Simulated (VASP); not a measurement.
A run of VASP 6.6.1 is set up as follows.

File POSCAR:

```
KMgF3
1.0
    3.9912720000      0.0000000000      0.0000000000
    0.0000000000      3.9912720000      0.0000000000
    0.0000000000      0.0000000000      3.9912720000
K Mg F
1 1 3
Direct
    0.0000000000      0.0000000000      0.0000000000
    0.5000000000      0.5000000000      0.5000000000
    0.5000000000      0.5000000000      0.0000000000
    0.0000000000      0.5000000000      0.5000000000
    0.5000000000      0.0000000000      0.5000000000
```

File INCAR.step1:

```
PREC     = Accurate       # precision mode
ENCUT    = 660            # plane-wave cutoff, eV
ISMEAR   = -1             # smearing method
SIGMA    = 0.05           # smearing width, eV
LREAL    = False          # projectors in reciprocal space
LASPH    = True           # aspherical terms in the spheres
NELM     = 120            # most SCF steps
NBANDS   = 24             # bands
GGA      = PE             # functional
ALGO     = Normal         # electronic algorithm
EDIFF    = 1E-5           # SCF threshold, eV
LWAVE    = True           # write WAVECAR
LCHARG   = False          # write CHGCAR
GGA_COMPAT= False
```

File INCAR.step2:

```
PREC     = Accurate       # precision mode
ENCUT    = 660            # plane-wave cutoff, eV
EDIFF    = 1E-6           # SCF threshold, eV
ISMEAR   = -1             # smearing method
SIGMA    = 0.05           # smearing width, eV
LREAL    = False          # projectors in reciprocal space
LASPH    = True           # aspherical terms in the spheres
NELM     = 120            # most SCF steps
ALGO     = Normal         # electronic algorithm
ISIF     = 2              # what is computed and relaxed
LWAVE    = False          # write WAVECAR
LCHARG   = False          # write CHGCAR
METAGGA  = R2SCAN         # meta-GGA
LMIXTAU  = True         
NBANDS   = 24             # bands
ISTART   = 1            
GGA_COMPAT= False
```

The input KPOINTS:

```
Automatic mesh
0
Gamma
  6 6 6
```

Potentials or basis: VASP PAW PBE potentials, release 64 (K_sv, Mg, F).

Run with:

```bash
$ cat potpaw_PBE.64/K_sv/POTCAR potpaw_PBE.64/Mg/POTCAR potpaw_PBE.64/F/POTCAR > POTCAR
$ cp INCAR.step1 INCAR
$ mpirun -np 1 vasp_std > vasp.out
$ cp INCAR.step2 INCAR
$ mpirun -np 1 vasp_std > vasp.out
```

(1) What does it give for the band gap on the k mesh?

(2) Predict the pressure.

Results:

(1) 8.22 eV (least direct gap 8.54 eV).

(2) -1.4 GPa.

Caveat: the PAW data sets were made with another functional, which shifts forces and pressure a little.

Cost: the r2SCAN single point behind this (5 atoms in its input) took 4.3 min of wall time on one MPI rank of Intel Xeon 8259CL. The host was shared, so the time is rough.
